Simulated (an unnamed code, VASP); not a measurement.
**One calculation of TePt, two programs**

```
Te Pt
1.0
     1.98157    1.14406    6.66103
    -1.98157    1.14406    6.66103
     0.00000   -2.28812    6.66103
Te Pt
2 2
Direct
  0.59800 0.59800 0.59800
  0.40200 0.40200 0.40200
  0.87033 0.87033 0.87033
  0.12967 0.12967 0.12967
```

Alike in both runs: task relaxation of cell and atoms; functional PBEsol; k mesh 12 × 12 × 12; occupations gaussian, width 0.1 eV; no spin polarisation.

```csv
,VASP,unnamed code
version,VASP 6.6.1,unnamed code
potentials or method,"VASP PAW PBE potentials, release 64 (Te, Pt)","scalar-relativistic, plane waves, PAW"
plane-wave cutoff (eV),600,420
valence electrons in the cell,32,68
```

The unnamed code gave:

| Quantity | Value |
| --- | --- |
| gap on the k mesh at the Fermi level, each at its own relaxed structure (eV) | none |
| relaxed volume (Å³/atom) | 22.49 |
| relaxed length of the cell vector where the two differ most in proportion (Å) | 6.996 |

**Question.** Which values does VASP return?

**Answer.** gap on the k mesh at the Fermi level, each at its own relaxed structure (eV): none; relaxed volume (Å³/atom): 22.47; relaxed length of the cell vector where the two differ most in proportion (Å): 6.992.

VASP's potentials were made for PBE, not for PBEsol. A gap of «none» marks a metal or a gap that the smearing closes. VASP's potentials hold 32 valence electrons a cell and the unnamed code's 68, so a difference there can come from the potentials and not from the codes.

Spin-orbit coupling is off throughout.

Run times:

- unnamed code: 274 s of wall time on 1 thread of an Arm Neoverse V1, started by `dft run input.yaml --threads 1 --pin off --max-ram 2560MiB --backend cpu --events-out ev --progress --plain --runs-dir out`.

Each time is that of a single run on a host shared with other jobs, which can slow it. The unnamed code's time covers its whole relaxation, of 7 steps. The unnamed code was a development build. These times show the scale of the cost.
